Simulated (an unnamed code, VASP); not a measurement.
**Si: VASP beside the unnamed code**

```xyz
2
Lattice="0.0002 2.7354 2.7353 2.7354 0.0001 2.7354 2.7353 2.7354 0.0002" Properties=species:S:1:pos:R:3 pbc="T T T"
Si    4.1046    4.1024    4.1042
Si    2.7369    2.7352    2.7367
```

Alike in both runs: functional PBE; k mesh 8 × 8 × 8; occupations gaussian, width 0.02 eV; no spin polarisation.

The unnamed code relaxed the structure, and its values are those at the end. VASP's run is a single point on that final structure, the one shown.

```csv
,VASP,unnamed code
version,VASP 6.6.1,unnamed code
potentials or method,"VASP PAW PBE potentials, release 64 (Si)","scalar-relativistic, plane waves, PAW"
plane-wave cutoff (eV),520,420
valence electrons in the cell,8,8
```

```tsv
	VASP	unnamed code	unnamed code less VASP
gap on the k mesh at the Fermi level (eV)	0.65	0.65	-0.003
pressure (GPa)	-0.1	0.0	+0.08
rms of the force components (eV/Å)	0.003	0.003	0.0000
```

The unnamed code's warnings: displaced walk ended near start symmetry, relaxation start displaced.

Time and hardware:

|  | VASP | unnamed code |
| --- | --- | --- |
| wall time | not given | 23 s |
| run on | 1 core | 4 threads |
| processor | Intel Xeon Platinum 8488C (Sapphire Rapids) | Intel Xeon at 2.1 GHz (Emerald Rapids) |
| launch command | `mpirun -np 1 vasp_std > vasp.out` | `dft run input.yaml --threads 4 --pin off --max-ram 8192MiB --backend cpu --events-out ev --progress --plain --runs-dir out` |

Each time is that of a single run on a shared host, so it is rough. The unnamed code's time covers its whole relaxation, of 4 steps. The unnamed code was a development build.
